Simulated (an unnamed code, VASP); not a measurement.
## SiC4 in VASP and in the unnamed code

```
Si C
1.0
     2.41534   -3.58497   -0.01982
     2.41534    3.58497   -0.01982
    -1.58332    0.00000    3.83658
Si C
1 4
Cartesian
  2.4153 0.0000 -0.0198
  -0.1351 0.0000 2.1104
  3.3825 0.0000 1.6865
  2.1522 0.0000 2.3732
  1.0951 0.0000 1.4238
```

Alike in both runs: task relaxation of cell and atoms; functional PBE; k mesh 10 × 10 × 10; occupations gaussian, width 0.1 eV; no spin polarisation.

|  | VASP | unnamed code |
| --- | --- | --- |
| version | VASP 6.6.1 | unnamed code |
| potentials or method | VASP PAW PBE potentials, release 64 (Si, C), cutoff 600 eV | scalar-relativistic, plane waves, PAW |
| valence electrons in the cell | 20 | 20 |

|  | VASP | unnamed code | unnamed code less VASP |
| --- | --- | --- | --- |
| gap on the k mesh at the Fermi level, each at its own relaxed structure (eV) | none | none | - |
| relaxed volume (Å³/atom) | 13.13 | 13.24 | +0.115 |
| relaxed cell length with the largest relative difference (Å) | 4.299 | 4.323 | +0.0239 |

A gap of «none» marks a metal or a gap that the smearing closes.

How long it took:

|  | VASP | unnamed code |
| --- | --- | --- |
| wall time | not given | 44 s |
| run on | 1 core | 1 thread |
| processor | AMD EPYC 9R45 (Zen 5) | Arm Neoverse V1 |
| launch command | `mpirun -np 1 vasp_std > vasp.out` | `dft run input.yaml --threads 1 --pin off --max-ram 2560MiB --backend cpu --events-out ev --progress --plain --runs-dir out` |

Each run was timed once on a shared host, so it is rough. The unnamed code's time covers its whole relaxation, of 2 steps. The unnamed code was a development build.
